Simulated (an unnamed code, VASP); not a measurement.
# Two plane-wave programs on Mg

INCAR

```
SYSTEM = Mg
ALGO = Fast
EDIFF = 1E-7
EDIFFG = -0.025
ENCUT = 600
GGA = PE
IBRION = 2
ISIF = 3
ISMEAR = 0
LASPH = .True.
LCHARG = .False.
LREAL = .False.
LWAVE = .False.
NELM = 80
NSW = 90
PREC = Accurate
SIGMA = 0.1
```

KPOINTS

```
k-points
0
Gamma
  6 6 8
  0 0 0
```

File POSCAR:

```
Mg
1.0
    5.4242826732      0.0000000000      0.0000000000
   -2.7121413366      4.6975665923      0.0000000000
    0.0000000000      0.0000000000      4.7267429251
Mg
4
Direct
    0.6467583833      0.0000000000      0.0000000000
    0.3532416167      0.3532416167      0.0000000000
    0.0000000000      0.6467583833      0.0000000000
    0.0000000000      0.0000000000      0.5000000000
```

Input for the unnamed code:

```yaml
crystal:
  lattice:
    - [5.4242826732, 0.0, 0.0]
    - [-2.7121413366, 4.6975665923, 0.0]
    - [0.0, 0.0, 4.7267429251]
  atoms:
    - { symbol: Mg, position: [0.6467583833, 0.0, 0.0] }
    - { symbol: Mg, position: [0.3532416167, 0.3532416167, 0.0] }
    - { symbol: Mg, position: [0.0, 0.6467583833, 0.0] }
    - { symbol: Mg, position: [0.0, 0.0, 0.5] }
basis:
  ecutwfc: 420
kpoints:
  mp_grid: { grid: [6, 6, 8] }
hamiltonian:
  xc: pbe
scf:
  occupations: { method: gaussian, width: 0.1 }
output:
  forces: true
  stress: true
  eigenvalues: true
relax:
  adjacent_minimum: "off"
  f_tol: 0.025
  max_steps: 70
  cell: { stress_tol: 0.12 }
```

Alike in both runs: task relaxation of cell and atoms; functional PBE; k mesh 6 × 6 × 8; occupations gaussian, width 0.1 eV; no spin polarisation.

```csv
,VASP,unnamed code
version,VASP 6.6.1,unnamed code
potentials or method,"VASP PAW PBE potentials, release 64 (Mg), cutoff 600 eV","scalar-relativistic, plane waves, PAW"
valence electrons in the cell,8,40
```

|  | VASP | unnamed code | unnamed code less VASP |
| --- | --- | --- | --- |
| gap on the k mesh at the Fermi level, each at its own relaxed structure (eV) | none | none | - |
| relaxed volume (Å³/atom) | 30.23 | 30.77 | +0.535 |
| relaxed cell length with the largest relative difference (Å) | 4.845 | 5.090 | +0.2452 |

A gap of «none» marks a metal or a gap that the smearing closes. One of these differences is far larger than is usual between the two programs; its cause wasn't traced. VASP's potentials hold 8 valence electrons a cell and the unnamed code's 40, so a difference there can come from the potentials and not from the codes.

Time and hardware:

- unnamed code: 20 s of wall time on 2 threads of an Intel Xeon Platinum 8488C (Sapphire Rapids), started by `dft run input.yaml --threads 2 --pin off --max-ram 5120MiB --backend cpu --events-out ev --progress --plain --runs-dir out`.

Each time is that of a single run on a shared host, so it is rough. The unnamed code's time covers its whole relaxation, of 8 steps. The unnamed code was a development build. These times show the scale of the cost.
